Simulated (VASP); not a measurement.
# LaRh15O24 (a cell with a defect) in VASP: electric field gradients with PBE

Aim: the electric field gradients of LaRh15O24 (a cell with a defect) with PBE.

Program: VASP 6.6.1. These are calculated values, not measurements. Logs are shortened: lines on timing, memory, paths and dates and some standing lists are left out, and cuts for length are marked.

## (1) The cell of the first run

The cell holds a defect, 40 atoms: a = 7.530 Å, b = 7.530 Å, c = 7.530 Å, α = 86.16°, β = 86.16°, γ = 86.16°.

## (2) Electric field gradients, PBE

Contents of INCAR:

```
PREC     = Accurate       # precision mode
ENCUT    = 520            # plane-wave cutoff, eV
EDIFF    = 1E-8           # SCF threshold, eV
ISMEAR   = -1             # smearing method
SIGMA    = 0.01           # smearing width, eV
LREAL    = Auto         
LASPH    = True           # aspherical terms in the spheres
NELM     = 100            # most SCF steps
ALGO     = Fast           # electronic algorithm
ISIF     = 2              # what is computed and relaxed
LWAVE    = False          # write WAVECAR
LCHARG   = False          # write CHGCAR
GGA      = PE             # functional
LEFG     = True         
NBANDS   = 216            # bands
```

Contents of KPOINTS:

```
regular mesh
0
Gamma
  3 3 3
```

Contents of POSCAR:

```
LaRh15O24
1.0
   -5.1432205396     -2.9694397630      4.6291646313
    5.1432205396     -2.9694397630      4.6291646313
    0.0000000000      5.9388795260      4.6291646313
La Rh O
1 15 24
Direct
    0.8491840600      0.8491840600      0.8491840600
    0.3491840600      0.3491840600      0.8491840600
    0.3491840600      0.8491840600      0.3491840600
    0.8491840600      0.3491840600      0.3491840600
    0.6508159400      0.6508159400      0.6508159400
    0.1508159400      0.1508159400      0.6508159400
    0.1508159400      0.6508159400      0.1508159400
    0.6508159400      0.1508159400      0.1508159400
    0.1508159400      0.1508159400      0.1508159400
    0.6508159400      0.6508159400      0.1508159400
    0.6508159400      0.1508159400      0.6508159400
    0.1508159400      0.6508159400      0.6508159400
    0.3491840600      0.3491840600      0.3491840600
    0.8491840600      0.8491840600      0.3491840600
    0.8491840600      0.3491840600      0.8491840600
    0.3491840600      0.8491840600      0.8491840600
    0.6000655150      0.3999344850      0.2500000000
    0.1000655150      0.8999344850      0.2500000000
    0.1000655150      0.3999344850      0.7500000000
    0.6000655150      0.8999344850      0.7500000000
    0.2500000000      0.6000655150      0.3999344850
    0.7500000000      0.1000655150      0.3999344850
    0.7500000000      0.6000655150      0.8999344850
    0.2500000000      0.1000655150      0.8999344850
    0.3999344850      0.2500000000      0.6000655150
    0.8999344850      0.7500000000      0.6000655150
    0.8999344850      0.2500000000      0.1000655150
    0.3999344850      0.7500000000      0.1000655150
    0.3999344850      0.6000655150      0.7500000000
    0.8999344850      0.1000655150      0.7500000000
    0.8999344850      0.6000655150      0.2500000000
    0.3999344850      0.1000655150      0.2500000000
    0.7500000000      0.3999344850      0.6000655150
    0.2500000000      0.8999344850      0.6000655150
    0.2500000000      0.3999344850      0.1000655150
    0.7500000000      0.8999344850      0.1000655150
    0.6000655150      0.7500000000      0.3999344850
    0.1000655150      0.2500000000      0.3999344850
    0.1000655150      0.7500000000      0.8999344850
    0.6000655150      0.2500000000      0.8999344850
```

Potentials or basis: VASP PAW PBE potentials, release 64 (La, Rh_pv, O).

On the command line:

```bash
$ cat potpaw_PBE.64/La/POTCAR potpaw_PBE.64/Rh_pv/POTCAR potpaw_PBE.64/O/POTCAR > POTCAR
$ mpirun -np 1 vasp_std > vasp.out
```

OUTCAR:

```text
PREC = Accurate
   ENCUT = 520
   EDIFF = 1E-8
   ISMEAR = -1
   LREAL = Auto
   LASPH = True
   NELM = 100
   ISIF = 2
   GGA = PE

 ion  position               nearest neighbor table
   1  0.849  0.849  0.849-  36 2.04  30 2.04  39 2.04  26 2.07  23 2.07  20 2.07   5 2.75  10 3.00
                            11 3.00  12 3.00   6 3.51   8 3.51   7 3.51
   2  0.349  0.349  0.849-  35 2.04  29 2.04  40 2.04  25 2.07  24 2.07  19 2.07   6 2.75   9 3.00
                            11 3.00  12 3.00
   3  0.349  0.849  0.349-  34 2.04  32 2.04  37 2.04  28 2.07  21 2.07  18 2.07   7 2.75  12 3.00
                            10 3.00   9 3.00
   4  0.849  0.349  0.349-  33 2.04  31 2.04  38 2.04  27 2.07  22 2.07  17 2.07   8 2.75  11 3.00
                            10 3.00   9 3.00
   5  0.651  0.651  0.651-  37 2.04  29 2.04  33 2.04  26 2.07  23 2.07  20 2.07   1 2.75  14 3.00
                            15 3.00  16 3.00
   6  0.151  0.151  0.651-  38 2.04  30 2.04  34 2.04  25 2.07  24 2.07  19 2.07   2 2.75  13 3.00
                            15 3.00  16 3.00   1 3.51
   7  0.151  0.651  0.151-  39 2.04  31 2.04  35 2.04  28 2.07  21 2.07  18 2.07   3 2.75  16 3.00
                            14 3.00  13 3.00   1 3.51
   8  0.651  0.151  0.151-  40 2.04  32 2.04  36 2.04  27 2.07  22 2.07  17 2.07   4 2.75  15 3.00
                            14 3.00  13 3.00   1 3.51
   9  0.151  0.151  0.151-  24 2.04  18 2.04  27 2.04  35 2.07  38 2.07  32 2.07  13 2.75   2 3.00
                             4 3.00   3 3.00
  10  0.651  0.651  0.151-  23 2.04  17 2.04  28 2.04  36 2.07  37 2.07  31 2.07  14 2.75   1 3.00
[... 35 lines left out ...]
  39  0.100  0.750  0.900-   7 2.04   1 2.04  12 2.07  16 2.07
  40  0.600  0.250  0.900-   8 2.04   2 2.04  11 2.07  15 2.07

  LATTYP: Found a trigonal (rhomboedric) cell.
 ALAT       =     7.5299040637
 COS(alpha) =     0.0669145789

  Lattice vectors:

 A1 = (  -5.1432205396,  -2.9694397630,   4.6291646313)
 A2 = (   5.1432205396,  -2.9694397630,   4.6291646313)
 A3 = (   0.0000000000,   5.9388795260,   4.6291646313)

Analysis of symmetry for initial positions (statically):
=====================================================================
 Subroutine PRICEL returns:
 Original cell was already a primitive cell.

 Routine SETGRP: Setting up the symmetry group for a
 trigonal (rhombohedral) supercell.

 Subroutine GETGRP returns: Found  3 space group operations
 (whereof  3 operations were pure point group operations)
 out of a pool of 12 trial point group operations.

The static configuration has the point symmetry C_3 .

Analysis of symmetry for dynamics (positions and initial velocities):
[... 1460 lines left out ...]
  Total       45.1046183     45.1046183     45.6852324      0.0000001      0.0000000      0.0000000
  in kB      170.3601645    170.3601645    172.5531443      0.0000004      0.0000000      0.0000000
  external PRESSURE =     171.0911578 kB  Pullay stress =       0.0000000 kB

 VOLUME and BASIS-vectors are now :
 -----------------------------------------------------------------------------
  energy-cutoff  :      520.00
  volume of cell :      424.19
      direct lattice vectors                 reciprocal lattice vectors
    -5.143220540 -2.969439763  4.629164631    -0.097215353 -0.056127310  0.072007232
     5.143220540 -2.969439763  4.629164631     0.097215353 -0.056127310  0.072007232
     0.000000000  5.938879526  4.629164631     0.000000000  0.112254620  0.072007232

 POSITION                                       TOTAL-FORCE (eV/Angst)
 -----------------------------------------------------------------------------------
      0.00000      0.00000     11.79304        -0.000000      0.000000      4.878097
      0.00000      2.96944      7.16387         0.018694      0.005370      0.169033
      2.57161     -1.48472      7.16387        -0.004696     -0.018875      0.169033
     -2.57161     -1.48472      7.16387        -0.013998      0.013505      0.169033
      0.00000      0.00000      9.03820        -0.000000      0.000000     -0.651729
      0.00000      2.96944      4.40904         0.096067     -0.462505     -0.018530
[... 32 lines left out ...]
      3.34276      2.82038      8.10104        -5.226507     -0.321502      2.685874
     -1.80046      2.82038      8.10104        -0.085088      0.047626     -0.015807
 -----------------------------------------------------------------------------------
    total drift:                               -0.000000     -0.000000      0.001133

  FREE ENERGIE OF THE ION-ELECTRON SYSTEM (eV)
  ---------------------------------------------------
  free  energy   TOTEN  =      -260.9865924955 eV

  energy  without entropy=     -260.9865924955  energy(sigma->0) =     -260.98659250

 Electric field gradients (V/A^2)
---------------------------------------------------------------------
 ion       V_xx      V_yy      V_zz      V_xy      V_xz      V_yz
---------------------------------------------------------------------
   1      12.742    12.742   -25.484    -0.000     0.000     0.000
   2      -1.635     0.244     1.391     0.512    -0.058     1.598
   3      -0.669    -0.722     1.391    -1.069     1.413    -0.748
   4       0.217    -1.608     1.391     0.558    -1.355    -0.850
   5      -4.877    -4.877     9.755    -0.000     0.000    -0.000
   6       4.030    -5.509     1.479    -0.384    -0.971     2.806
[... 32 lines left out ...]
  39     -60.527    39.230    21.297     9.106    -4.646    32.050
  40      -4.984     8.782    -3.798    14.843   -35.338    23.696
---------------------------------------------------------------------

 Electric field gradients after diagonalization (V/A^2)
 (convention: |V_zz| > |V_xx| > |V_yy|)
----------------------------------------------------------------------
 ion       V_xx      V_yy      V_zz     asymmetry (V_yy - V_xx)/ V_zz
----------------------------------------------------------------------
   1      12.742    12.742   -25.484       0.000
   2      -1.858    -0.672     2.530       0.469
   3      -1.858    -0.672     2.530       0.469
   4      -1.858    -0.672     2.530       0.469
   5      -4.877    -4.877     9.755       0.000
   6       4.553     1.944    -6.497       0.401
[... 32 lines left out ...]
  39     -62.118    -1.587    63.705       0.950
  40      33.772    18.233   -52.005       0.299
----------------------------------------------------------------------

           NMR quadrupolar parameters

 Cq : quadrupolar parameter    Cq=e*Q*V_zz/h
 eta: asymmetry parameters     (V_yy - V_xx)/ V_zz
 Q  : nuclear electric quadrupole moment in mb (millibarn)
----------------------------------------------------------------------
 ion       Cq(MHz)       eta       Q (mb)
----------------------------------------------------------------------
   1      -0.062       0.000       1.000
   2       0.006       0.469       1.000
   3       0.006       0.469       1.000
   4       0.006       0.469       1.000
   5       0.024       0.000       1.000
   6      -0.016       0.401       1.000
[... 32 lines left out ...]
  39       0.154       0.950       1.000
  40      -0.126       0.299       1.000
----------------------------------------------------------------------
```

OSZICAR:

```text
N       E                     dE             d eps       ncg     rms          rms(c)
DAV:   1     0.598137029125E+04    0.59814E+04   -0.21173E+05  3416   0.220E+03
[... 12 lines left out ...]
RMM:  62    -0.260986592692E+03   -0.19536E-07   -0.37010E-07  2531   0.999E-04    0.965E-03
RMM:  63    -0.260986592651E+03    0.41029E-07   -0.26559E-07  2385   0.890E-04    0.929E-03
RMM:  64    -0.260986592595E+03    0.56483E-07   -0.27944E-07  2896   0.833E-04    0.885E-03
RMM:  65    -0.260986592541E+03    0.53638E-07   -0.20406E-07  2490   0.909E-04    0.846E-03
RMM:  66    -0.260986592495E+03    0.45970E-07   -0.34830E-07  3661   0.109E-03    0.745E-03
RMM:  67    -0.260986592486E+03    0.95170E-08   -0.11885E-07  2365   0.760E-04    0.706E-03
RMM:  68    -0.260986592497E+03   -0.11212E-07   -0.99691E-08  2091   0.803E-04    0.681E-03
RMM:  69    -0.260986592495E+03    0.14406E-08   -0.76455E-08  2121   0.576E-04
   1 F= -.26098659E+03 E0= -.26098659E+03  d E =-.847548E-14
```

It took 43 min on 1 thread of Intel Xeon 6975P-C (Granite Rapids), shared host; peak memory 0.64 GiB.

Results:

- Free energy: -260.9866 eV
- Pressure: 17.1 GPa
- Largest force: 5.894 eV/Å
- Band gap on the k mesh: 0.61 eV
- Largest electric field gradient by atom: La -25.5; Rh +2.5, +9.8, -6.5, +1.5, -13.9, +1.7, -23.2 (each value once); O -52.9, -53.0, -53.4, -96.4, -54.8, +63.7, -52.0 (each value once) V/Å²

Forces in eV/Å, atoms in the order of the input:
```
La   0.000  0.000  4.878
Rh   0.019  0.005  0.169
Rh  -0.005 -0.019  0.169
Rh  -0.014  0.014  0.169
Rh   0.000  0.000 -0.652
Rh   0.096 -0.463 -0.019
Rh  -0.449  0.148 -0.019
Rh   0.353  0.314 -0.019
Rh   0.000  0.000 -0.056
Rh  -0.013  0.274 -0.296
Rh   0.244 -0.126 -0.296
Rh  -0.231 -0.148 -0.296
Rh   0.000  0.000  0.112
Rh  -0.175  0.481 -0.207
Rh   0.504 -0.089 -0.207
Rh  -0.329 -0.392 -0.207
O    0.056 -0.039 -0.014
O    0.084 -0.036 -0.029
O    0.076  0.011  0.007
O    4.509  0.361 -3.778
O    0.006  0.068 -0.014
O   -0.048  0.060  0.007
O   -2.567  3.725 -3.778
O   -0.011  0.091 -0.029
O   -0.062 -0.029 -0.014
O   -1.942 -4.086 -3.778
O   -0.073 -0.055 -0.029
O   -0.028 -0.072  0.007
O   -0.089 -0.017  0.066
O    2.892 -4.366  2.686
O    0.001 -0.098 -0.016
O   -0.065 -0.003  0.004
O    0.059 -0.069  0.066
O    0.084  0.050 -0.016
O    0.035 -0.054  0.004
O    2.335  4.687  2.686
O    0.030  0.085  0.066
O    0.030  0.058  0.004
O   -5.227 -0.322  2.686
O   -0.085  0.048 -0.016
```

Electric field gradients, principal values (V/Å²):
```csv
atom,least,middle,greatest (by size)
1 La,12.742,12.742,-25.484
2 Rh,-0.672,-1.858,2.530
3 Rh,-0.672,-1.858,2.530
4 Rh,-0.672,-1.858,2.530
5 Rh,-4.877,-4.877,9.755
6 Rh,1.944,4.553,-6.497
7 Rh,1.944,4.553,-6.497
8 Rh,1.944,4.553,-6.497
9 Rh,-0.750,-0.750,1.500
10 Rh,5.230,8.665,-13.895
11 Rh,5.230,8.665,-13.895
12 Rh,5.230,8.665,-13.895
13 Rh,-0.873,-0.873,1.747
14 Rh,5.872,17.312,-23.185
15 Rh,5.872,17.312,-23.185
16 Rh,5.872,17.312,-23.185
17 O,19.650,33.285,-52.935
18 O,18.790,34.221,-53.012
19 O,20.149,33.232,-53.382
20 O,21.678,74.687,-96.365
21 O,19.650,33.285,-52.935
22 O,20.149,33.232,-53.382
23 O,21.678,74.687,-96.365
24 O,18.790,34.221,-53.012
25 O,19.650,33.285,-52.935
26 O,21.678,74.687,-96.365
27 O,18.790,34.221,-53.012
28 O,20.149,33.232,-53.382
29 O,19.838,35.006,-54.844
30 O,-1.587,-62.118,63.705
31 O,18.233,33.772,-52.005
32 O,19.633,33.351,-52.984
33 O,19.838,35.006,-54.844
34 O,18.233,33.772,-52.005
35 O,19.633,33.351,-52.984
36 O,-1.587,-62.118,63.705
37 O,19.838,35.006,-54.844
38 O,19.633,33.351,-52.984
39 O,-1.587,-62.118,63.705
40 O,18.233,33.772,-52.005
```

Caveat: without QUAD_EFG the Cq values of the log hold for a quadrupole moment of 1 mb, not for the nuclei; spin-orbit coupling is left out, which moves the levels of the heavy elements.
